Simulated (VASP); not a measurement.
The system is MgH2.

```
Mg H
1.0
     1.52494   -2.62860    0.02086
    -4.58099   -2.63216   -0.02185
    -0.03706    0.02040   -5.27318
Mg H
2 4
Direct
  0.00150 0.99947 0.98853
  0.50281 0.50763 0.99666
  0.48116 0.82508 0.81550
  0.98934 0.33673 0.83105
  0.02736 0.66667 0.19420
  0.49783 0.16442 0.17406
```

```yaml
Program: VASP 6.6.1
Task: relaxation of cell and atoms
Functional: PBE
Potentials_or_basis: VASP PAW PBE potentials, release 64 (Mg, H)
Cutoff: 600 eV
k_mesh: 4 × 4 × 4
Occupations: gaussian, width 0.1 eV
Spin: no spin polarisation
```

At the start: pressure -1.2 GPa; volume 14.11 Å³/atom.

Question: Where does the relaxation end?

Answer: Over 13 steps the energy falls by 11.0 meV/atom and the volume is 13.73 Å³/atom (-2.7 %); space group P1 (No. 1, to 0.1 Å) before, C2/m (No. 12, to 0.1 Å).

Step by step:
| step | energy change (eV) | largest force (eV/Å) | pressure (GPa) | volume (Å³) |
| --- | --- | --- | --- | --- |
| 1 | 0.0000 | 0.4900 | -1.19 | 84.66 |
| 2 | -0.0369 | 0.3136 | -0.56 | 83.38 |
| 3 | -0.0536 | 0.1830 | 0.36 | 81.73 |
| 4 | -0.0536 | 0.1741 | 0.31 | 81.82 |
| 5 | -0.0594 | 0.1134 | 0.18 | 82.01 |
| 6 | -0.0611 | 0.0965 | 0.07 | 82.19 |
| 7 | -0.0631 | 0.0585 | -0.03 | 82.35 |
| 8 | -0.0642 | 0.0562 | -0.16 | 82.58 |
| 9 | -0.0650 | 0.0307 | -0.01 | 82.34 |
| 10 | -0.0651 | 0.0368 | 0.06 | 82.22 |
| 11 | -0.0653 | 0.0268 | 0.03 | 82.29 |
| 12 | -0.0655 | 0.0288 | -0.03 | 82.42 |
| 13 | -0.0657 | 0.0157 | 0.00 | 82.40 |

Final structure:
```xyz
6
Lattice="1.5044 -2.6056 0.0460 -4.5308 -2.6155 -0.0052 -0.0443 0.0667 -5.2365" Properties=species:S:1:pos:R:3 pbc="T T T"
Mg   -0.0444    0.0645   -5.2300
Mg   -1.5143   -2.6094    0.0127
H    -3.0727   -3.4020   -4.2824
H    -0.0605   -3.4009   -4.2619
H    -3.0154   -1.7541   -0.9369
H     0.0084   -1.7507   -0.9091
```

Caveat: the k points lie up to 0.52 Å⁻¹ apart in the final cell.

Run time: the PBE cell relaxation behind this (6 atoms in its input) took 90 s of wall time on one MPI rank of Intel Xeon 8481C. Launch command: `mpirun -np 1 vasp_std > vasp.out`. The host was shared with other jobs, which can slow a run.
